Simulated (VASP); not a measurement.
# Ge (I4_1/amd) in VASP: notebook

Ge is run at these levels: PBE; tasks: single point.

Program: VASP 6.6.1. These are calculated values, not measurements. Logs are shortened: lines on timing, memory, paths and dates and some standing lists are left out, and cuts for length are marked.

### Step 1. The cell of the first run

The structure is tetragonal, space group I4_1/amd (No. 141). The conventional cell has a = 4.074 Å, b = 4.074 Å, c = 5.934 Å, α = 90.00°, β = 90.00°, γ = 90.00°. Ge (site symmetry -4m2) has 4 Ge at 2.52 Å within 3.3 Å.

### Step 2. Single point, PBE (strain +0.000 along x and y, +0.030 along z)

INCAR reads:

```
SYSTEM = Ge
  ALGO = Normal
  EDIFF = 1E-7
  ENCUT = 520
  GGA = PE
  ISIF = 2
  ISMEAR = 0
  LASPH = .TRUE.
  LCHARG = .FALSE.
  LREAL = .FALSE.
  LWAVE = .FALSE.
  NBANDS = 21
  NELM = 80
  PREC = Accurate
  SIGMA = 0.15
```

KPOINTS reads:

```
k-points
0
G
  18 18 18
  0 0 0
```

POSCAR reads:

```
Ge
1.0
    0.0000000000      2.8805347709      2.9669508140
    2.8805347709      0.0000000000      2.9669508140
    2.8805347709      2.8805347709      0.0000000000
Ge
2
Direct
    0.5000000000      0.5000000000      0.5000000000
    0.7500000000      0.7500000000      0.7500000000
```

Potentials or basis: VASP PAW PBE potentials, release 64 (Ge_d).

Launch:

```bash
$ cat potpaw_PBE.64/Ge_d/POTCAR > POTCAR
$ mpirun -np 1 vasp_std > vasp.out
```

OUTCAR:

```text
SYSTEM = Ge
   EDIFF = 1E-7
   ENCUT = 520
   GGA = PE
   ISIF = 2
   ISMEAR = 0
   LASPH = .TRUE.
   LREAL = .FALSE.
   NELM = 80
   PREC = Accurate

 ion  position               nearest neighbor table
   1  0.500  0.500  0.500-   2 2.52   2 2.52   2 2.52   2 2.52
   2  0.750  0.750  0.750-   1 2.52   1 2.52   1 2.52   1 2.52

  LATTYP: Found a body centered tetragonal cell.
 ALAT       =     4.0736913399
 C/A-ratio  =     1.4566399692

  Lattice vectors:

 A1 = (  -2.8805347709,   0.0000000000,   2.9669508140)
 A2 = (   2.8805347709,   0.0000000000,   2.9669508140)
 A3 = (   0.0000000000,   2.8805347709,  -2.9669508140)

Analysis of symmetry for initial positions (statically):
=====================================================================
 Subroutine PRICEL returns:
 Original cell was already a primitive cell.

 Routine SETGRP: Setting up the symmetry group for a
 body centered tetragonal supercell.

 Subroutine GETGRP returns: Found 16 space group operations
 (whereof  8 operations were pure point group operations)
 out of a pool of 16 trial point group operations.

The static configuration has the point symmetry D_2d.
 The point group associated with its full space group is D_4h.

Analysis of symmetry for dynamics (positions and initial velocities):
=====================================================================
 Subroutine PRICEL returns:
 Original cell was already a primitive cell.

 Routine SETGRP: Setting up the symmetry group for a
 body centered tetragonal supercell.

 Subroutine GETGRP returns: Found 16 space group operations
 (whereof  8 operations were pure point group operations)
 out of a pool of 16 trial point group operations.

The dynamic configuration has the point symmetry D_2d.
 The point group associated with its full space group is D_4h.

 Subroutine INISYM returns: Found 16 space group operations
 (whereof  8 operations are pure point group operations),
 and found     1 'primitive' translations

----------------------------------------------------------------------------------------

                                     Primitive cell

  volume of cell :      49.2364

  direct lattice vectors                    reciprocal lattice vectors
     0.000000000  2.880534771  2.966950814    -0.173578880  0.173578880  0.168523185
     2.880534771  0.000000000  2.966950814     0.173578880 -0.173578880  0.168523185
     2.880534771  2.880534771  0.000000000     0.173578880  0.173578880 -0.168523185

  length of vectors
     4.135248203  4.135248203  4.073691340     0.297757148  0.297757148  0.297757148

  position of ions in fractional coordinates (direct lattice)
     0.500000000  0.500000000  0.500000000
     0.750000000  0.750000000  0.750000000

  ion indices of the primitive-cell ions
   primitive index   ion index
                 1           1
                 2           2

----------------------------------------------------------------------------------------

 KPOINTS: k-points

Automatic generation of k-mesh.
 Grid dimensions read from file:
 generate k-points for:   18   18   18

 Generating k-lattice:

  Cartesian coordinates                     Fractional coordinates (reciprocal lattice)
    -0.009643271  0.009643271  0.009362399     0.055555556  0.000000000  0.000000000
     0.009643271 -0.009643271  0.009362399     0.000000000  0.055555556  0.000000000
     0.009643271  0.009643271 -0.009362399    -0.000000000 -0.000000000  0.055555556

  Length of vectors
     0.016542064  0.016542064  0.016542064

  Shift w.r.t. Gamma in fractional coordinates (k-lattice)
     0.000000000  0.000000000  0.000000000

 Subroutine IBZKPT returns following result:
 ===========================================

 Found    480 irreducible k-points:

 Following reciprocal coordinates:
            Coordinates               Weight
  0.000000  0.000000  0.000000      1.000000
  0.055556  0.000000  0.000000      8.000000
  0.111111  0.000000  0.000000      8.000000
  0.166667 -0.000000  0.000000      8.000000
  0.222222 -0.000000  0.000000      8.000000
  0.277778  0.000000  0.000000      8.000000
[... 16 lines left out ...]
 -0.277778  0.055556  0.000000      8.000000
 -0.222222  0.055556  0.000000      8.000000
 [... further k-points ...]
   k-points           NKPTS =    480   k-points in BZ     NKDIM =    480   number of bands    NBANDS=     21
   number of dos      NEDOS =    301   number of ions     NIONS =      2
   total plane-waves  NPLWV =  30720
   dimension x,y,z NGX =    32 NGY =   32 NGZ =   30
   dimension x,y,z NGXF=    64 NGYF=   64 NGZF=   60
   ions per type =               2
   NGX,Y,Z   is equivalent  to a cutoff of  12.86, 12.86, 12.24 a.u.
   NGXF,Y,Z  is equivalent  to a cutoff of  25.73, 25.73, 24.49 a.u.
 SYSTEM =  Ge
   PREC   = accura    normal or accurate (medium, high low for compatibility)
   ISTART =      0    job   : 0-new  1-cont  2-samecut
   ICHARG =      2    charge: 1-file 2-atom 10-const
   ISPIN  =      1    spin polarized calculation?
   LNONCOLLINEAR =      F non collinear calculations
   LSORBIT =      F    spin-orbit coupling
   LASPH  =      T    aspherical Exc in radial PAW
   ENCUT  =  520.0 eV  38.22 Ry    6.18 a.u.   7.69  7.69  7.57*2*pi/ulx,y,z
   NELM   =     80;   NELMIN=  2; NELMDL= -5     # of ELM steps
   EDIFF  = 0.1E-06   stopping-criterion for ELM
   LREAL  =      F    real-space projection
   EDIFFG = 0.1E-05   stopping-criterion for IOM
   NSW    =      0    number of steps for IOM
   IBRION =     -1    ionic relax: 0-MD 1-quasi-New 2-CG
   NFREE  =      0    steps in history (QN), initial steepest desc. (CG)
   ISIF   =      2    stress and relaxation
   ISYM   =      2    0-nonsym 1-usesym 2-fastsym
   POTIM  = 0.5000    time-step for ionic-motion
   TEBEG  =    0.0;   TEEND  =   0.0 temperature during run
   PSTRESS=    0.0 pullay stress
   NELECT =      28.0000    total number of electrons
   NUPDOWN=      -1.0000    fix difference up-down
   EMIN   =  10.00;   EMAX   =-10.00  energy-range for DOS
   EFERMI =   0.00;   METHOD = LEGACY
   ISMEAR =     0;   SIGMA  =   0.15  broadening in eV -4-tet -1-fermi 0-gaus
   EFERMI_NEDOS =   21; number of points for ismear=-14 and -15
   IALGO  =     38    algorithm
   IMIX   =      4    mixing-type and parameters
     AMIX     =   0.40;   BMIX     =  1.00
     AMIX_MAG =   1.60;   BMIX_MAG =  1.00
  volume/ion in A,a.u.               =      24.62       166.13
  Fermi-wavevector in a.u.,A,eV,Ry     =   1.356330  2.563092 25.029694  1.839631
  Thomas-Fermi vector in A             =   2.483342
   LORBIT       =      0    0 simple, 1 ext, 2 COOP (PROOUT), +10 PAW based schemes
   GGA     = PE    functional components
   LHFCALC =     F    Hartree Fock is set to
   AEXX    =    0.0000 exact exchange contribution
   IVDW    =     0    specifies the selected vdW correction
   LEPSILON=     F    determine dielectric tensor
   LRPA    =     F    only Hartree local field effects (RPA)
 non-spin polarized calculation
 Gauss-broadening in eV      SIGMA  =   0.15
  energy-cutoff  :      520.00
  volume of cell :       49.24
 maximum number of plane-waves:      1347
   NGX = 15   NGY = 15   NGZ = 15

 number of electron      27.9999992 magnetization

 Free energy of the ion-electron system (eV)
  ---------------------------------------------------
  ext. energy  EPLUGINS =         0.00000000
  ---------------------------------------------------
  free energy    TOTEN  =        -9.02420213 eV

  energy without entropy =       -9.02337257  energy(sigma->0) =       -9.02378735

 E-fermi :   4.2091     XC(G=0):  -9.5353

 val. band max:        4.1647315044   @ k =   0.4444  -0.0000   0.0000
 cond. band min:       4.2162690584   @ k =   0.0556   0.0000   0.0000
 fundamental gap:      0.0515375539
 Fermi energy:         4.2090587773

 k-point     1 :       0.0000    0.0000    0.0000
  band No.  band energies     occupation
      1     -20.5064      2.00000
      2     -20.5064      2.00000
      3     -20.5017      2.00000
      4     -20.4750      2.00000
      5     -20.4745      2.00000
      6     -20.3131      2.00000
[... 13 lines left out ...]
     20      13.1728      0.00000
     21      13.7516      0.00000

 k-point     2 :       0.0556    0.0000    0.0000
  band No.  band energies     occupation
      1     -20.5081      2.00000
      2     -20.5067      2.00000
      3     -20.5027      2.00000
      4     -20.4728      2.00000
      5     -20.4725      2.00000
      6     -20.3145      2.00000
[... 13 lines left out ...]
     20      12.9144      0.00000
     21      13.4373      0.00000

 k-point     3 :       0.1111    0.0000    0.0000
  band No.  band energies     occupation
      1     -20.5118      2.00000
      2     -20.5089      2.00000
      3     -20.5029      2.00000
      4     -20.4675      2.00000
      5     -20.4674      2.00000
      6     -20.3182      2.00000
[... 13 lines left out ...]
     20      12.5254      0.00000
     21      12.9607      0.00000

 k-point     4 :       0.1667   -0.0000    0.0000
  band No.  band energies     occupation
      1     -20.5160      2.00000
      2     -20.5125      2.00000
      3     -20.5014      2.00000
      4     -20.4614      2.00000
      5     -20.4609      2.00000
      6     -20.3226      2.00000
[... 13 lines left out ...]
     20      12.2879      0.00000
     21      12.6074      0.00000

 k-point     5 :       0.2222   -0.0000    0.0000
  band No.  band energies     occupation
      1     -20.5199      2.00000
      2     -20.5157      2.00000
      3     -20.4992      2.00000
      4     -20.4554      2.00000
      5     -20.4546      2.00000
      6     -20.3279      2.00000
[... 13 lines left out ...]
     20      12.3277      0.00000
     21      12.4649      0.00000
[... 382 lines left out ...]
     20      13.3569      0.00000
     21      14.8788      0.00000

 k-point    22 :      -0.3333    0.0556    0.0000
  band No.  band energies     occupation
      1     -20.5275      2.00000
      2     -20.5208      2.00000
      3     -20.4904      2.00000
      4     -20.4460      2.00000
      5     -20.4413      2.00000
      6     -20.3416      2.00000
[... 13 lines left out ...]
     20      12.6861      0.00000
     21      14.0615      0.00000

 k-point    23 :      -0.2778    0.0556    0.0000
  band No.  band energies     occupation
      1     -20.5258      2.00000
      2     -20.5183      2.00000
      3     -20.4933      2.00000
      4     -20.4503      2.00000
      5     -20.4445      2.00000
      6     -20.3393      2.00000
[... 13 lines left out ...]
     20      12.2356      0.00000
     21      13.3781      0.00000

 k-point    24 :      -0.2222    0.0556    0.0000
  band No.  band energies     occupation
      1     -20.5232      2.00000
      2     -20.5152      2.00000
      3     -20.4966      2.00000
      4     -20.4555      2.00000
      5     -20.4493      2.00000
      6     -20.3353      2.00000
[... 13 lines left out ...]
     20      12.2069      0.00000
     21      12.9184      0.00000

 [... further k-points ...]
[... 5 lines left out ...]
  --------------------------------------------------------------------------------------
  -------------------------------------------------------------------------------------
  Total       -0.3169823     -0.3169823     -0.9306410      0.0000000      0.0000000      0.0000000
  in kB      -10.3147581    -10.3147581    -30.2835082      0.0000000      0.0000000      0.0000000
  external PRESSURE =     -16.9710081 kB  Pullay stress =       0.0000000 kB

 VOLUME and BASIS-vectors are now :
 -----------------------------------------------------------------------------
  energy-cutoff  :      520.00
  volume of cell :       49.24
      direct lattice vectors                 reciprocal lattice vectors
     0.000000000  2.880534771  2.966950814    -0.173578880  0.173578880  0.168523185
     2.880534771  0.000000000  2.966950814     0.173578880 -0.173578880  0.168523185
     2.880534771  2.880534771  0.000000000     0.173578880  0.173578880 -0.168523185

 POSITION                                       TOTAL-FORCE (eV/Angst)
 -----------------------------------------------------------------------------------
      2.88053      2.88053      2.96695         0.000000     -0.000000      0.000000
      4.32080      4.32080      4.45043        -0.000000      0.000000     -0.000000
 -----------------------------------------------------------------------------------
    total drift:                               -0.000000     -0.000000      0.000000

  FREE ENERGIE OF THE ION-ELECTRON SYSTEM (eV)
  ---------------------------------------------------
  free  energy   TOTEN  =        -9.0242021334 eV

  energy  without entropy=       -9.0233725664  energy(sigma->0) =       -9.02378735
```

It took 2.4 min on 1 thread of Intel Xeon 6975P-C (Granite Rapids), shared host; peak memory 0.48 GiB.

What came out:

```
Free energy            : -9.0242 eV
Pressure               : -1.7 GPa
Band gap on the k mesh : zero (bands 14 and 15 overlap by 0.14 eV)
```

Caveat: the cell differs from its parent crystal (strain +0.000 along x and y, +0.030 along z); semilocal functionals underestimate gaps, and a narrow one can read as zero.

### Step 3. Single point, PBE (strain +0.030 along x and y, +0.000 along z)

INCAR reads:

```
  PREC = Accurate
  ENCUT = 520
  EDIFF = 1E-7
  ISMEAR = 0
  SIGMA = 0.15
  LREAL = F
  LASPH = T
  NELM = 60
  ALGO = Normal
  ISIF = 2
  LWAVE = F
  LCHARG = F
  GGA = PE
  NBANDS = 21
```

KPOINTS reads:

```
regular mesh
0
Gamma
  18 18 18
```

POSCAR reads:

```
Ge
1.0
    0.0000000000      2.9669508140      2.8805347709
    2.9669508140      0.0000000000      2.8805347709
    2.9669508140      2.9669508140      0.0000000000
Ge
2
Direct
    0.5000000000      0.5000000000      0.5000000000
    0.7500000000      0.7500000000      0.7500000000
```

Potentials or basis: VASP PAW PBE potentials, release 64 (Ge_d).

Launch:

```bash
$ cat potpaw_PBE.64/Ge_d/POTCAR > POTCAR
$ mpirun -np 1 vasp_std > vasp.out
```

It took 2.6 min on 1 thread of Intel Xeon 6975P-C (Granite Rapids), shared host; peak memory 0.48 GiB.

Results (log left out):

| Item | Value |
| --- | --- |
| Free energy | -9.0032 eV |
| Pressure | -3.0 GPa |
| Band gap on the k mesh | zero (bands 14 and 15 overlap by 0.13 eV) |

Stress tensor (GPa, compression positive):
```
-3.61  0.00  0.00
 0.00 -3.61  0.00
 0.00  0.00 -1.86
```

Levels at points of the mesh, in eV from the Fermi level:
| k point | band 10 | band 11 | band 12 | band 13 | band 14 | band 15 | band 16 | band 17 | band 18 | band 19 |
| --- | --- | --- | --- | --- | --- | --- | --- | --- | --- | --- |
| (0.00, 0.00, 0.00) | -24.47 | -11.93 | -0.94 | -0.04 | -0.04 | 0.17 | 2.43 | 2.58 | 2.58 | 6.18 |
| (0.50, 0.00, 0.00) | -24.44 | -10.10 | -7.10 | -1.33 | -1.09 | -0.12 | 3.63 | 3.79 | 7.08 | 9.78 |
| (0.50, 0.50, 0.00) | -24.44 | -8.39 | -8.39 | -2.79 | -2.79 | 0.77 | 0.77 | 8.65 | 8.65 | 10.62 |
| (0.50, 0.00, 0.50) | -24.43 | -8.50 | -8.50 | -2.61 | -2.61 | 0.98 | 0.98 | 8.58 | 8.58 | 10.47 |

Caveat: the cell differs from its parent crystal (strain +0.030 along x and y, +0.000 along z); the cell stands under tension; semilocal functionals underestimate gaps, and a narrow one can read as zero.

The gap in the log of VASP goes by the Fermi energy; the results here count the filled bands.